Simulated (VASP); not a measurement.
# Cs4Hg (I4/mmm) in VASP: single point with PBE

Aim: the single point of Cs4Hg with PBE.

All numbers are computed with VASP 6.6.1; they aren't measurements. Logs are shortened: lines on timing, memory, paths and dates and some standing lists are left out, and cuts for length are marked.

## Step 1: The cell of the first run

Symmetry: I4/mmm, No. 139, tetragonal system. Conventional cell: a = 7.739 Å, b = 7.739 Å, c = 15.326 Å, α = 90.00°, β = 90.00°, γ = 90.00°. Cs (site symmetry 4mm) has 1 Hg at 3.91 Å within 5.1 Å. Cs (site symmetry mmm) has 2 Hg at 3.87 Å within 5.1 Å. Within 5.1 Å of Hg (site symmetry 4/mmm) lie 6 Cs at 3.87 to 3.91 Å.

The cell was generated, and may not be a known phase.

## Step 2: Single point, PBE

File INCAR:

```
SYSTEM = Cs4Hg
PREC = Accurate ; ENCUT = 500
EDIFF = 1E-6 ; ISMEAR = 0
SIGMA = 0.1 ; LREAL = .FALSE.
LASPH = .TRUE. ; NELM = 120
ALGO = Normal ; ISIF = 2
LWAVE = .FALSE. ; LCHARG = .FALSE.
GGA = PE ; NBANDS = 32
GGA_COMPAT = .FALSE.
```

File KPOINTS:

```
regular mesh
0
G
  6 6 6
  0 0 0
```

File POSCAR:

```
Cs4Hg
1.0
   -3.8694420471      3.8694420471      7.6628521127
    3.8694420471     -3.8694420471      7.6628521127
    3.8694420471      3.8694420471     -7.6628521127
Cs Hg
4 1
Direct
    0.7449786448      0.7449786448      0.0000000000
    0.5000000000      0.0000000000      0.5000000000
    0.0000000000      0.5000000000      0.5000000000
    0.2550213552      0.2550213552      0.0000000000
    0.0000000000      0.0000000000      0.0000000000
```

Potentials or basis: VASP PAW PBE potentials, release 64 (Cs_sv, Hg).

The run is started by

```
> cat potpaw_PBE.64/Cs_sv/POTCAR potpaw_PBE.64/Hg/POTCAR > POTCAR
> mpirun -np 1 vasp_std > vasp.out
```

OUTCAR:

```text
SYSTEM = Cs4Hg
   PREC = Accurate
   ENCUT = 500
   EDIFF = 1E-6
   ISMEAR = 0
   LREAL = .FALSE.
   LASPH = .TRUE.
   NELM = 120
   ISIF = 2
   GGA = PE

 ion  position               nearest neighbor table
   1  0.745  0.745  0.000-
   2  0.500  0.000  0.500-
   3  0.000  0.500  0.500-
   4  0.255  0.255  0.000-
   5  0.000  0.000  0.000-

  LATTYP: Found a body centered tetragonal cell.
 ALAT       =     7.7388840942
 C/A-ratio  =     1.9803506602

  Lattice vectors:

 A1 = (  -3.8694420471,   3.8694420471,   7.6628521127)
 A2 = (   3.8694420471,  -3.8694420471,   7.6628521127)
 A3 = (   3.8694420471,   3.8694420471,  -7.6628521127)

Analysis of symmetry for initial positions (statically):
=====================================================================
 Subroutine PRICEL returns:
 Original cell was already a primitive cell.

 Routine SETGRP: Setting up the symmetry group for a
 body centered tetragonal supercell.

 Subroutine GETGRP returns: Found 16 space group operations
 (whereof 16 operations were pure point group operations)
 out of a pool of 16 trial point group operations.

The static configuration has the point symmetry D_4h.

Analysis of symmetry for dynamics (positions and initial velocities):
=====================================================================
 Subroutine PRICEL returns:
 Original cell was already a primitive cell.

 Routine SETGRP: Setting up the symmetry group for a
 body centered tetragonal supercell.

 Subroutine GETGRP returns: Found 16 space group operations
 (whereof 16 operations were pure point group operations)
 out of a pool of 16 trial point group operations.

The dynamic configuration has the point symmetry D_4h.

 Subroutine INISYM returns: Found 16 space group operations
 (whereof 16 operations are pure point group operations),
 and found     1 'primitive' translations

----------------------------------------------------------------------------------------

                                     Primitive cell

  volume of cell :     458.9307

  direct lattice vectors                    reciprocal lattice vectors
    -3.869442047  3.869442047  7.662852113     0.000000000  0.129217596  0.065249856
     3.869442047 -3.869442047  7.662852113     0.129217596  0.000000000  0.065249856
     3.869442047  3.869442047 -7.662852113     0.129217596  0.129217596  0.000000000

  length of vectors
     9.416181074  9.416181074  9.416181074     0.144757490  0.144757490  0.182741277

  position of ions in fractional coordinates (direct lattice)
     0.744978645  0.744978645  0.000000000
     0.500000000  0.000000000  0.500000000
     0.000000000  0.500000000  0.500000000
     0.255021355  0.255021355  0.000000000
     0.000000000  0.000000000  0.000000000

  ion indices of the primitive-cell ions
   primitive index   ion index
                 1           1
                 2           2
                 3           3
                 4           4
                 5           5

----------------------------------------------------------------------------------------

 KPOINTS: regular mesh

Automatic generation of k-mesh.
 Grid dimensions read from file:
 generate k-points for:    6    6    6

 Generating k-lattice:

  Cartesian coordinates                     Fractional coordinates (reciprocal lattice)
     0.000000000  0.021536266  0.010874976     0.166666667  0.000000000  0.000000000
     0.021536266  0.000000000  0.010874976     0.000000000  0.166666667  0.000000000
     0.021536266  0.021536266  0.000000000     0.000000000  0.000000000  0.166666667

  Length of vectors
     0.024126248  0.024126248  0.030456880

  Shift w.r.t. Gamma in fractional coordinates (k-lattice)
     0.000000000  0.000000000  0.000000000

 Subroutine IBZKPT returns following result:
 ===========================================

 Found     30 irreducible k-points:

 Following reciprocal coordinates:
            Coordinates               Weight
  0.000000  0.000000  0.000000      1.000000
  0.166667  0.000000 -0.000000      8.000000
  0.333333  0.000000 -0.000000      8.000000
  0.500000  0.000000 -0.000000      4.000000
  0.166667  0.166667 -0.000000      8.000000
  0.333333  0.166667 -0.000000     16.000000
[... 16 lines left out ...]
 -0.333333 -0.333333  0.166667      8.000000
 -0.166667 -0.333333  0.166667      8.000000
 [... further k-points ...]
   k-points           NKPTS =     30   k-points in BZ     NKDIM =     30   number of bands    NBANDS=     32
   number of dos      NEDOS =    301   number of ions     NIONS =      5
   total plane-waves  NPLWV = 343000
   dimension x,y,z NGX =    70 NGY =   70 NGZ =   70
   dimension x,y,z NGXF=   140 NGYF=  140 NGZF=  140
   ions per type =               4   1
   NGX,Y,Z   is equivalent  to a cutoff of  12.36, 12.36, 12.36 a.u.
   NGXF,Y,Z  is equivalent  to a cutoff of  24.72, 24.72, 24.72 a.u.
 SYSTEM =  Cs4Hg
   PREC   = accura    normal or accurate (medium, high low for compatibility)
   ISTART =      0    job   : 0-new  1-cont  2-samecut
   ICHARG =      2    charge: 1-file 2-atom 10-const
   ISPIN  =      1    spin polarized calculation?
   LNONCOLLINEAR =      F non collinear calculations
   LSORBIT =      F    spin-orbit coupling
   LASPH  =      T    aspherical Exc in radial PAW
   ENCUT  =  500.0 eV  36.75 Ry    6.06 a.u.  17.17 17.17 17.17*2*pi/ulx,y,z
   NELM   =    120;   NELMIN=  2; NELMDL= -5     # of ELM steps
   EDIFF  = 0.1E-05   stopping-criterion for ELM
   LREAL  =      F    real-space projection
[... 7 lines left out ...]
   TEBEG  =    0.0;   TEEND  =   0.0 temperature during run
   PSTRESS=    0.0 pullay stress
   NELECT =      48.0000    total number of electrons
   NUPDOWN=      -1.0000    fix difference up-down
   EMIN   =  10.00;   EMAX   =-10.00  energy-range for DOS
   EFERMI =   0.00;   METHOD = LEGACY
   ISMEAR =     0;   SIGMA  =   0.10  broadening in eV -4-tet -1-fermi 0-gaus
   EFERMI_NEDOS =   21; number of points for ismear=-14 and -15
   IALGO  =     38    algorithm
   IMIX   =      4    mixing-type and parameters
     AMIX     =   0.40;   BMIX     =  1.00
     AMIX_MAG =   1.60;   BMIX_MAG =  1.00
  volume/ion in A,a.u.               =      91.79       619.40
  Fermi-wavevector in a.u.,A,eV,Ry     =   0.771329  1.457600  8.094760  0.594948
  Thomas-Fermi vector in A             =   1.872724
   LORBIT       =      0    0 simple, 1 ext, 2 COOP (PROOUT), +10 PAW based schemes
   GGA     = PE    functional components
   LHFCALC =     F    Hartree Fock is set to
   AEXX    =    0.0000 exact exchange contribution
   IVDW    =     0    specifies the selected vdW correction
   LEPSILON=     F    determine dielectric tensor
   LRPA    =     F    only Hartree local field effects (RPA)
 non-spin polarized calculation
 Gauss-broadening in eV      SIGMA  =   0.10
  energy-cutoff  :      500.00
  volume of cell :      458.93
 maximum number of plane-waves:     11666
 NGX is ok and might be reduce to    70
   NGX = 35   NGY = 35   NGZ = 35

 number of electron      48.0000000 magnetization

 Free energy of the ion-electron system (eV)
  ---------------------------------------------------
  ext. energy  EPLUGINS =         0.00000000
  ---------------------------------------------------
  free energy    TOTEN  =        -4.08808203 eV

  energy without entropy =       -4.06383603  energy(sigma->0) =       -4.07595903

 E-fermi :   0.6219     XC(G=0):  -5.8009

 val. band max:        0.6213257251   @ k =   0.1667   0.1667   0.1667
 cond. band min:       0.6617329320   @ k =  -0.3333   0.1667   0.0000
 fundamental gap:      0.0404072069
 Fermi energy:         0.6219234905

 k-point     1 :       0.0000    0.0000    0.0000
  band No.  band energies     occupation
      1     -23.1288      2.00000
      2     -23.1248      2.00000
      3     -22.9250      2.00000
      4     -22.9208      2.00000
      5      -9.9796      2.00000
      6      -9.9796      2.00000
[... 24 lines left out ...]
     31       1.9845      0.00000
     32       2.5019      0.00000

 k-point     2 :       0.1667    0.0000   -0.0000
  band No.  band energies     occupation
      1     -23.1285      2.00000
      2     -23.1250      2.00000
      3     -22.9247      2.00000
      4     -22.9211      2.00000
      5      -9.9781      2.00000
      6      -9.9760      2.00000
[... 24 lines left out ...]
     31       1.9944      0.00000
     32       2.7513      0.00000

 k-point     3 :       0.3333    0.0000   -0.0000
  band No.  band energies     occupation
      1     -23.1278      2.00000
      2     -23.1257      2.00000
      3     -22.9239      2.00000
      4     -22.9218      2.00000
      5      -9.9706      2.00000
      6      -9.9659      2.00000
[... 24 lines left out ...]
     31       2.0423      0.00000
     32       2.4849      0.00000

 k-point     4 :       0.5000    0.0000   -0.0000
  band No.  band energies     occupation
      1     -23.1268      2.00000
      2     -23.1267      2.00000
      3     -22.9229      2.00000
      4     -22.9228      2.00000
      5      -9.9558      2.00000
      6      -9.9541      2.00000
[... 24 lines left out ...]
     31       2.1987      0.00000
     32       2.2439      0.00000

 k-point     5 :       0.1667    0.1667   -0.0000
  band No.  band energies     occupation
      1     -23.1282      2.00000
      2     -23.1253      2.00000
      3     -22.9244      2.00000
      4     -22.9213      2.00000
      5      -9.9858      2.00000
      6      -9.9651      2.00000
[... 584 lines left out ...]
     31       2.0660      0.00000
     32       2.2914      0.00000

 k-point    22 :      -0.1667    0.5000    0.1667
  band No.  band energies     occupation
      1     -23.1277      2.00000
      2     -23.1258      2.00000
      3     -22.9239      2.00000
      4     -22.9218      2.00000
      5      -9.9692      2.00000
      6      -9.9691      2.00000
[... 24 lines left out ...]
     31       2.0551      0.00000
     32       2.3504      0.00000

 k-point    23 :      -0.3333   -0.3333    0.1667
  band No.  band energies     occupation
      1     -23.1282      2.00000
      2     -23.1253      2.00000
      3     -22.9245      2.00000
      4     -22.9213      2.00000
      5      -9.9867      2.00000
      6      -9.9683      2.00000
[... 24 lines left out ...]
     31       2.0841      0.00000
     32       2.3147      0.00000

 k-point    24 :      -0.1667   -0.3333    0.1667
  band No.  band energies     occupation
      1     -23.1284      2.00000
      2     -23.1251      2.00000
      3     -22.9247      2.00000
      4     -22.9211      2.00000
      5      -9.9802      2.00000
      6      -9.9794      2.00000
[... 24 lines left out ...]
     31       1.9796      0.00000
     32       2.7036      0.00000

 [... further k-points ...]

------------------------ aborting loop because EDIFF is reached ----------------------------------------

  FORCE on cell =-STRESS in cart. coord.  units (eV):
  Direction    XX          YY          ZZ          XY          YZ          ZX
  --------------------------------------------------------------------------------------
  -------------------------------------------------------------------------------------
  Total       -0.0300502     -0.0300502     -0.0667032      0.0000000      0.0000000      0.0000000
  in kB       -0.1049085     -0.1049085     -0.2328680      0.0000000      0.0000000      0.0000000
  external PRESSURE =      -0.1475616 kB  Pullay stress =       0.0000000 kB

 VOLUME and BASIS-vectors are now :
 -----------------------------------------------------------------------------
  energy-cutoff  :      500.00
  volume of cell :      458.93
      direct lattice vectors                 reciprocal lattice vectors
    -3.869442047  3.869442047  7.662852113     0.000000000  0.129217596  0.065249856
     3.869442047 -3.869442047  7.662852113     0.129217596  0.000000000  0.065249856
     3.869442047  3.869442047 -7.662852113     0.129217596  0.129217596  0.000000000

 POSITION                                       TOTAL-FORCE (eV/Angst)
 -----------------------------------------------------------------------------------
      0.00000      0.00000     11.41732         0.000000      0.000000      0.001709
      0.00000      3.86944      0.00000        -0.000000     -0.000000     -0.000000
      3.86944      0.00000      0.00000        -0.000000     -0.000000      0.000000
      0.00000      0.00000      3.90838         0.000000      0.000000     -0.001709
      0.00000      0.00000      0.00000        -0.000000     -0.000000     -0.000000
 -----------------------------------------------------------------------------------
    total drift:                               -0.000000      0.000000     -0.000000

  FREE ENERGIE OF THE ION-ELECTRON SYSTEM (eV)
  ---------------------------------------------------
  free  energy   TOTEN  =        -4.0880820290 eV

  energy  without entropy=       -4.0638360283  energy(sigma->0) =       -4.07595903
```

Wall time 10 min (1 thread of Intel Xeon 8259CL, shared host); peak memory 0.89 GiB.

What came out:

| Quantity | Value |
| --- | --- |
| Free energy | -4.0881 eV |
| Pressure | 0.0 GPa |
| Band gap on the k mesh | zero (bands 24 and 25 overlap by 0.85 eV) |

Levels at points of the mesh, in eV from the Fermi level:
```
           k point  band 20  band 21  band 22  band 23  band 24  band 25  band 26  band 27  band 28  band 29
(0.00, 0.00, 0.00)    -7.26    -7.26    -4.71    -1.07     0.55     0.60     0.73     0.73     0.86     1.19
(0.50, 0.00, 0.00)    -7.26    -7.25    -4.50    -0.79    -0.07     0.10     0.68     0.91     0.98     1.13
(0.50, 0.50, 0.00)    -7.26    -7.23    -4.32    -0.46    -0.44    -0.26     0.22     0.89     1.03     1.06
(0.50, 0.50, 0.50)    -7.26    -7.26    -4.68    -0.89    -0.27     0.38     0.90     0.90     1.21     1.21
```

Caveat: spin-orbit coupling is left out, which moves the levels of the heavy elements.

The gap in the log of VASP goes by the Fermi energy; the results here count the filled bands.